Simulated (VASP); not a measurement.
## WS2 (v_hb.a): single point with PBEsol+D3(BJ)

Slab: WS2 (v_hb.a), a slab with vacuum.

```
CELL_PARAMETERS angstrom
3.18122 0.00000 0.00000
-1.59061 2.75502 0.00000
0.00000 0.00000 24.54000
ATOMIC_POSITIONS crystal
S 0.66667 0.33333 0.31626
S 0.66667 0.33333 0.44248
W 0.33333 0.66667 0.37950
```

```yaml
Program: VASP 6.6.1
Task: single point
Functional: PBEsol
Dispersion: D3(BJ)
Potentials_or_basis: VASP PAW PBE potentials, release 64 (S, W_sv)
Cutoff: 400 eV
k_mesh: 12 × 12 × 1
Occupations: gaussian, width 0.04 eV
Spin: no spin polarisation
```

- Largest force: 0.132 eV/Å
- Band gap on the k mesh: 1.72 eV, indirect (least direct gap 1.77 eV)
- Dispersion energy per atom: -0.244 eV

Forces in eV/Å, atoms in the order of the input:
```
S    0.000  0.000 -0.031
S    0.000  0.000  0.132
W    0.000  0.000 -0.102
```

Levels at points of the mesh, in eV from the valence-band top:
```tsv
k point	band 10	band 11	band 12	band 13	band 14	band 15	band 16	band 17
(0.00, 0.00, 0.00)	-2.07	-1.72	-1.72	0.00	2.88	2.88	3.11	3.11
(0.50, 0.00, 0.00)	-3.52	-2.10	-1.33	-0.96	2.81	3.29	4.06	4.81
```

Run time: 110 s on 1 thread of Intel Xeon 6975P-C, on a shared host, peak memory 0.31 GiB.

Caveat: the PAW data sets were made with another functional, which shifts forces and pressure a little; spin-orbit coupling is left out, which moves the levels of the heavy elements.
